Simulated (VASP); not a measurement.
# Si5C2 (P6/mmm) in VASP: a series of runs, part 2 of 2

VASP 6.6.1.

## (3) Relaxation of cell and atoms, PBE

This run uses another cell than the first one, of 14.72 Å³/atom.

INCAR reads:

```
SYSTEM = Si5C2
  PREC = Accurate
  ENCUT = 600
  EDIFF = 1E-7
  ISMEAR = 0
  SIGMA = 0.2
  LREAL = .FALSE.
  LASPH = .TRUE.
  NELM = 120
  ALGO = Normal
  ISIF = 3
  LWAVE = .FALSE.
  LCHARG = .FALSE.
  GGA = PE
  IBRION = 2
  NSW = 36
  EDIFFG = -0.08
  GGA_COMPAT = .FALSE.
  NELMIN = 4
```

KPOINTS reads:

```
Automatic mesh
0
G
  4 4 3
  0 0 0
```

POSCAR reads:

```
Si5C2
1.0
    4.3199945000      0.0000000000      0.0000000000
   -2.1599972500      3.7412249800      0.0000000000
    0.0000000000      0.0000000000      6.3738426800
Si C
5 2
Direct
    0.3333333300      0.6666666700      0.6623041800
    0.3333333300      0.6666666700      0.3376958200
    0.6666666700      0.3333333300      0.3376958200
    0.6666666700      0.3333333300      0.6623041800
    0.0000000000      0.0000000000      0.5000000000
    0.0000000000      0.0000000000      0.7611792000
    0.0000000000      0.0000000000      0.2388208000
```

Potentials or basis: VASP PAW PBE potentials, release 64 (Si, C).

Run with:

```
$ cat potpaw_PBE.64/Si/POTCAR potpaw_PBE.64/C/POTCAR > POTCAR
$ mpirun -np 1 vasp_std > vasp.out
```

OUTCAR:

```text
SYSTEM = Si5C2
   PREC = Accurate
   ENCUT = 600
   EDIFF = 1E-7
   ISMEAR = 0
   LREAL = .FALSE.
   LASPH = .TRUE.
   NELM = 120
   ISIF = 3
   GGA = PE
   IBRION = 2
   NSW = 36
   EDIFFG = -0.08
   NELMIN = 4

 ion  position               nearest neighbor table
   1  0.333  0.667  0.662-   2 2.07   4 2.49   4 2.49   4 2.49   6 2.57   6 2.57   6 2.57   5 2.70
                             5 2.70   5 2.70
   2  0.333  0.667  0.338-   1 2.07   3 2.49   3 2.49   3 2.49   7 2.57   7 2.57   7 2.57   5 2.70
                             5 2.70   5 2.70
   3  0.667  0.333  0.338-   4 2.07   2 2.49   2 2.49   2 2.49   7 2.57   7 2.57   7 2.57   5 2.70
                             5 2.70   5 2.70
   4  0.667  0.333  0.662-   3 2.07   1 2.49   1 2.49   1 2.49   6 2.57   6 2.57   6 2.57   5 2.70
                             5 2.70   5 2.70
   5  0.000  0.000  0.500-   6 1.66   7 1.66   3 2.70   4 2.70   1 2.70   2 2.70   1 2.70   2 2.70
                             3 2.70   4 2.70   3 2.70   4 2.70   1 2.70   2 2.70
   6  0.000  0.000  0.761-   5 1.66   4 2.57   1 2.57   1 2.57   4 2.57   4 2.57   1 2.57
[... 480 lines left out ...]

 number of electron      27.9999998 magnetization

------------------------ aborting loop because EDIFF is reached ----------------------------------------
[... 77 lines left out ...]
--------------------------------------- Ionic step       11  -------------------------------------------

 number of electron      27.9999998 magnetization

 Free energy of the ion-electron system (eV)
  ---------------------------------------------------
  ext. energy  EPLUGINS =         0.00000000
  ---------------------------------------------------
  free energy    TOTEN  =       -35.46596072 eV

  energy without entropy =      -35.40924950  energy(sigma->0) =      -35.43760511

 E-fermi :   6.4302     XC(G=0):  -9.7510

 val. band max:        6.1364650187   @ k =   0.5000  -0.0000   0.3333
 cond. band min:       6.4580998239   @ k =   0.2500  -0.0000   0.0000
 fundamental gap:      0.3216348053
 Fermi energy:         6.4301983203

 k-point     1 :       0.0000    0.0000    0.0000
  band No.  band energies     occupation
      1      -8.6751      2.00000
      2      -6.8134      2.00000
      3      -1.5267      2.00000
      4      -0.6534      2.00000
      5       0.4371      2.00000
      6       1.3538      2.00000
[... 191 lines left out ...]
  FREE ENERGIE OF THE ION-ELECTRON SYSTEM (eV)
  ---------------------------------------------------
  free  energy   TOTEN  =       -35.4659607163 eV

  energy  without entropy=      -35.4092495009  energy(sigma->0) =      -35.43760511

 reached required accuracy - stopping structural energy minimisation
```

OSZICAR:

```text
N       E                     dE             d eps       ncg     rms          rms(c)
DAV:   1     0.100521500144E+03    0.10052E+03   -0.12987E+04   288   0.149E+03
DAV:   2    -0.266720726673E+02   -0.12719E+03   -0.12463E+03   396   0.222E+02
DAV:   3    -0.347215445998E+02   -0.80495E+01   -0.78023E+01   382   0.525E+01
[... 123 lines left out ...]
DAV:   4    -0.354659623957E+02    0.38824E-04   -0.13362E-04   398   0.659E-02    0.182E-02
DAV:   5    -0.354659597579E+02    0.26379E-05   -0.17842E-05   328   0.248E-02    0.135E-02
DAV:   6    -0.354659601334E+02   -0.37550E-06   -0.37945E-06   338   0.113E-02    0.583E-03
DAV:   7    -0.354659606586E+02   -0.52528E-06   -0.85770E-07   360   0.544E-03    0.196E-03
DAV:   8    -0.354659607163E+02   -0.57669E-07   -0.23571E-07   252   0.280E-03
  11 F= -.35465961E+02 E0= -.35437605E+02  d E =-.338045E-02
```

It took 3 min on 1 thread of Intel Xeon 8481C, shared host; peak memory 0.25 GiB.

What came out:

```
Free energy                           : -35.4660 eV
Relaxed volume                        : 16.21 Å³/atom
Relaxed cell                          : a = 4.315 Å, b = 4.315 Å, c = 7.039 Å, α = 90.00°, β = 90.00°, γ = 120.00°
Space group after relaxing (to 0.1 Å) : P6/mmm (No. 191)
Energy gained by relaxing             : 443.1 meV/atom
Ionic steps                           : 11
Pressure after relaxing               : 0.3 GPa
Largest force after relaxing          : 0.042 eV/Å
Band gap on the k mesh                : zero (bands 14 and 15 overlap by 2.79 eV)
```

Forces in eV/Å, atoms in the order of the input:
```
Si   0.000  0.000 -0.002
Si   0.000  0.000  0.002
Si   0.000  0.000  0.002
Si   0.000  0.000 -0.002
Si   0.000  0.000  0.000
C    0.000  0.000  0.042
C    0.000  0.000 -0.042
```

Step by step:
```
step  energy change (eV)  largest force (eV/Å)  pressure (GPa)  volume (Å³)
   1              0.0000                5.6338           23.24       103.01
   2              0.0903                2.3581          -10.17       135.86
   3             -0.8721                3.1452           -9.35       129.06
   4             -1.8926                3.1208           -7.50       122.59
   5             -2.7637                1.5091            0.16       112.71
   6             -2.7642                1.5813           -0.18       112.98
   7             -3.0013                0.4928            0.01       113.49
   8             -3.0393                0.4070            0.36       113.80
   9             -3.0985                0.2053           -0.78       114.62
  10             -3.0985                0.2004           -0.77       114.61
  11             -3.1019                0.0421            0.32       113.50
```

Final structure:
```xyz
7
Lattice="4.3149 0.0000 0.0000 -2.1574 3.7368 0.0000 0.0000 0.0000 7.0391" Properties=species:S:1:pos:R:3 pbc="T T T"
Si    0.0000    2.4912    4.9017
Si    0.0000    2.4912    2.1374
Si    2.1574    1.2456    2.1374
Si    2.1574    1.2456    4.9017
Si   -2.1574    3.7368    3.5196
C    -2.1574    3.7368    5.3349
C     0.0000    0.0000    1.7042
```

Levels at points of the mesh, in eV from the Fermi level:
| k point | band 10 | band 11 | band 12 | band 13 | band 14 | band 15 | band 16 | band 17 | band 18 |
| --- | --- | --- | --- | --- | --- | --- | --- | --- | --- |
| (0.00, 0.00, 0.00) | -3.54 | -3.54 | -3.52 | -2.93 | -1.98 | -1.98 | -0.72 | -0.58 | 1.93 |
| (0.50, 0.00, 0.00) | -4.20 | -2.32 | -0.65 | 0.38 | 0.75 | 0.77 | 1.55 | 1.73 | 2.30 |

Caveat: the k points lie up to 0.42 Å⁻¹ apart in the final cell, too coarse for converged energies and pressures of a metal; this functional lacks dispersion, which binds layers or chains, so the pressure and a relaxed spacing across them are unreliable; the relaxation stopped at a loose force limit of 0.08 eV/Å, so its end isn't a converged minimum.

## (4) Relaxation of cell and atoms, PBE

This run uses another cell than the first one, of 13.87 Å³/atom.

INCAR reads:

```
SYSTEM = Si5C2
PREC     = Accurate       ! precision mode
ENCUT    = 600            ! plane-wave cutoff, eV
EDIFF    = 1E-7           ! SCF threshold, eV
ISMEAR   = 0              ! smearing method
SIGMA    = 0.2            ! smearing width, eV
LREAL    = .False.        ! projectors in reciprocal space
LASPH    = .True.         ! aspherical terms in the spheres
NELM     = 120            ! most SCF steps
ALGO     = Normal         ! electronic algorithm
ISIF     = 3              ! what is computed and relaxed
LWAVE    = .False.        ! write WAVECAR
LCHARG   = .False.        ! write CHGCAR
GGA      = PE             ! functional
IBRION   = 2              ! ionic algorithm
NSW      = 36             ! ionic steps
EDIFFG   = -0.08          ! ionic threshold
GGA_COMPAT= .False.      
NELMIN   = 4
```

KPOINTS reads:

```
regular mesh
0
Gamma
  4 4 3
  0 0 0
```

POSCAR reads:

```
Si5C2
1.0
    4.6025318400      0.0000000000      0.0000000000
   -2.3012659200      3.9859095000      0.0000000000
    0.0000000000      0.0000000000      5.2926780000
Si C
5 2
Direct
    0.0000000000      0.0000000000      0.0000000000
    0.5000000000      0.0000000000      0.5000000000
    0.0000000000      0.5000000000      0.5000000000
    0.5000000000      0.5000000000      0.5000000000
    0.0000000000      0.0000000000      0.5000000000
    0.3333333300      0.6666666700      0.5000000000
    0.6666666700      0.3333333300      0.5000000000
```

Run with:

```
$ cat potpaw_PBE.64/Si/POTCAR potpaw_PBE.64/C/POTCAR > POTCAR
$ mpirun -np 1 vasp_std > vasp.out
```

Wall time 4.4 min (1 thread of Intel Xeon 8481C, shared host); peak memory 0.24 GiB.

It converged, with:

* Free energy: -36.2862 eV
* Relaxed volume: 20.50 Å³/atom
* Relaxed cell: a = 6.075 Å, b = 6.075 Å, c = 4.489 Å, α = 90.00°, β = 90.00°, γ = 120.00°
* Space group after relaxing (to 0.1 Å): P6/mmm (No. 191)
* Energy gained by relaxing: 4905.1 meV/atom
* Ionic steps: 16
* Pressure after relaxing: 0.1 GPa
* Band gap on the k mesh: zero (bands 14 and 15 overlap by 0.64 eV)

Stress tensor (GPa, compression positive):
```
0.01 0.00 0.00
0.00 0.01 0.00
0.00 0.00 0.14
```

Step by step:
| step | energy change (eV) | largest force (eV/Å) | pressure (GPa) | volume (Å³) |
| --- | --- | --- | --- | --- |
| 1 | 0.0000 | 0.0000 | 162.41 | 97.10 |
| 2 | -15.9110 | 0.0000 | -9.02 | 388.00 |
| 3 | -20.0645 | 0.0000 | -10.39 | 332.96 |
| 4 | -23.7250 | 0.0000 | -11.36 | 289.61 |
| 5 | -33.1440 | 0.0000 | -7.74 | 181.16 |
| 6 | -30.0848 | 0.0000 | 26.98 | 136.02 |
| 7 | -33.5049 | 0.0000 | -4.40 | 171.55 |
| 8 | -33.5553 | 0.0000 | -2.06 | 166.42 |
| 9 | -33.5521 | 0.0000 | -2.82 | 167.98 |
| 10 | -33.8314 | 0.0000 | -2.75 | 161.31 |
| 11 | -34.3164 | 0.0000 | -1.17 | 146.98 |
| 12 | -34.3039 | 0.0000 | 0.38 | 141.44 |
| 13 | -34.3331 | 0.0000 | -0.61 | 144.74 |
| 14 | -34.3331 | 0.0000 | -0.49 | 144.27 |
| 15 | -34.3315 | 0.0000 | 0.78 | 142.43 |
| 16 | -34.3354 | 0.0000 | 0.05 | 143.47 |

Final structure:
```yaml
crystal:
  lattice:
    - [6.07506, 0.00000, 0.00000]
    - [-3.03753, 5.26116, 0.00000]
    - [0.00000, 0.00000, 4.48882]
  atoms:
    - { symbol: Si, position: [0.00000, 0.00000, 0.00000] }
    - { symbol: Si, position: [0.50000, 0.00000, 0.50000] }
    - { symbol: Si, position: [0.00000, 0.50000, 0.50000] }
    - { symbol: Si, position: [0.50000, 0.50000, 0.50000] }
    - { symbol: Si, position: [0.00000, 0.00000, 0.50000] }
    - { symbol: C, position: [0.33333, 0.66667, 0.50000] }
    - { symbol: C, position: [0.66667, 0.33333, 0.50000] }
```

Levels at points of the mesh, in eV from the Fermi level:
| k point | band 10 | band 11 | band 12 | band 13 | band 14 | band 15 | band 16 | band 17 | band 18 |
| --- | --- | --- | --- | --- | --- | --- | --- | --- | --- |
| (0.00, 0.00, 0.00) | -2.78 | -2.78 | -2.65 | -2.26 | -0.49 | 1.21 | 1.21 | 2.19 | 2.19 |
| (0.50, 0.00, 0.00) | -3.02 | -2.99 | -2.92 | -2.63 | -0.55 | 0.75 | 0.88 | 1.14 | 2.08 |

Caveat: the k points lie up to 0.47 Å⁻¹ apart in the final cell, too coarse for converged energies and pressures of a metal; the volume moved by over 15 % at a fixed basis, so the end points are rough; semilocal functionals underestimate gaps, and a narrow one can read as zero.

## (5) The runs side by side

```tsv
task	cell	gap on the mesh (eV)	pressure (GPa)	relaxed volume (Å³/atom)
single point	a = 6.082, b = 6.082, c = 4.493 Å, angles 90.0, 90.0, 120.0°, 7 atoms, atomic positions A	none	0.2	-
relaxation of cell and atoms	relaxed from a = 4.320, b = 4.320, c = 6.374 Å, angles 90.0, 90.0, 120.0°, 7 atoms, atomic positions B	none	0.3	16.21
relaxation of cell and atoms	relaxed from a = 4.603, b = 4.603, c = 5.293 Å, angles 90.0, 90.0, 120.0°, 7 atoms, atomic positions A	none	0.1	20.50
```

Alike in all rows: level PBE; potentials or basis VASP PAW PBE potentials, release 64 (Si, C); no spin polarisation; k mesh 4 × 4 × 3; cutoff (eV) 600; smearing gaussian 0.2 eV.

Caveats: all runs use coarse meshes; semilocal functionals underestimate gaps, and a narrow one can read as zero (at least some runs); this functional lacks dispersion, which binds layers or chains, so the pressure and a relaxed spacing across them are unreliable (at least some runs); the relaxation stopped at a loose force limit of 0.08 eV/Å, so its end isn't a converged minimum (at least some runs); the volume moved by over 15 % at a fixed basis, so the end points are rough (at least some runs).

Total energies depend on the potentials used, so only differences within one code and one set of settings carry meaning.

The gap in the log of VASP goes by the Fermi energy; the results here count the filled bands.